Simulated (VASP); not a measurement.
AgF:

```
Ag F
1.0
     2.97564    0.00000    0.00000
     0.00000    2.97564    0.00000
     0.00000    0.00000    2.97564
Ag F
1 1
Direct
  0.00000 0.00000 0.00000
  0.50000 0.50000 0.50000
```

Base run:

```yaml
Program: VASP 6.6.1
Functional: PBE
Potentials_or_basis: VASP PAW PBE potentials, release 64 (Ag, F)
Cutoff: 600 eV
k_mesh: 6 × 6 × 6
Occupations: fermi-dirac, width 0.02 eV
Spin: no spin polarisation
```

Its results: band gap on the k mesh zero (bands 9 and 10 overlap by 0.57 eV); pressure 4.7 GPa.

Q: The run is repeated on the same cell with these changes: functional from PBE to r2SCAN; cutoff from 600 eV to 660 eV. What comes out?

A: Band gap on the k mesh zero (bands 9 and 10 overlap by 0.03 eV); pressure 0.0 GPa.

Caveats: the structure was generated, so it needn't be the stable form of AgF; the cell stands under pressure (at least some runs); semilocal functionals underestimate gaps, and a narrow one can read as zero (at least some runs); the PAW data sets were made with another functional, which shifts forces and pressure a little (at least some runs).

Wall time of the runs with 2 atoms in the input: PBE single point, 8 s on one MPI rank of Intel Xeon 8481C; r2SCAN single point, 40 s on one MPI rank of Intel Xeon (Emerald Rapids). Launch command: `mpirun -np 1 vasp_std > vasp.out`. The times give a sense of scale, and aren't a controlled comparison. The hosts were shared with other jobs.
